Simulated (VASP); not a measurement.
Set up this calculation in VASP 6.6.1, as the native input.

| Quantity | Value |
| --- | --- |
| Task | single point |
| Functional | PBE |
| Potentials or basis | VASP PAW PBE potentials, release 64 (Ga_d, P) |
| Cutoff | 400 eV |
| k mesh | 9 × 9 × 1 |
| Occupations | gaussian, width 0.02 eV |
| Spin | no spin polarisation |
| Dipole correction | yes |
| Further INCAR settings | ALGO = Normal; EDIFF = 1e-06; NBANDS = 16; NELMDL = -8 |

The structure of GaP lies in POSCAR:

```
GaP
1.0
    4.0030000000      0.0000000000      0.0000000000
   -2.0015000000      3.4666996913      0.0000000000
    0.0000000000      0.0000000000     28.0000000000
Ga P
1 1
Direct
    0.3333333333      0.6666666667      0.5127500000
    0.6666666667      0.3333333333      0.4872500000
```

One way to write it, as run:

INCAR

```
SYSTEM = GaP
PREC = Accurate
ENCUT = 400
EDIFF = 1E-6
ISMEAR = 0
SIGMA = 0.02
LREAL = .False.
LASPH = .True.
NELM = 120
ALGO = Normal
ISIF = 2
LWAVE = .False.
LCHARG = .True.
LDIPOL = .True.
IDIPOL = 3
DIPOL = 0.5 0.5 0.500
GGA = PE
LELF = .True.
LVHAR = .True.
LVACPOTAV = .True.
NBANDS = 16
GGA_COMPAT = .False.
NELMDL = -8
```

KPOINTS

```
Automatic mesh
0
Gamma
  9 9 1
  0 0 0
```

Potentials or basis: VASP PAW PBE potentials, release 64 (Ga_d, P).

Command:

```console
$ cat potpaw_PBE.64/Ga_d/POTCAR potpaw_PBE.64/P/POTCAR > POTCAR
$ mpirun -np 1 vasp_std > vasp.out
```

It gave:

```yaml
Largest_force: 1.013 eV/Å
Band_gap_on_the_k_mesh: 1.62 eV
```

Run time: 3.1 min on 1 thread of Intel Xeon 8481C (shared host), peak memory 0.4 GiB.
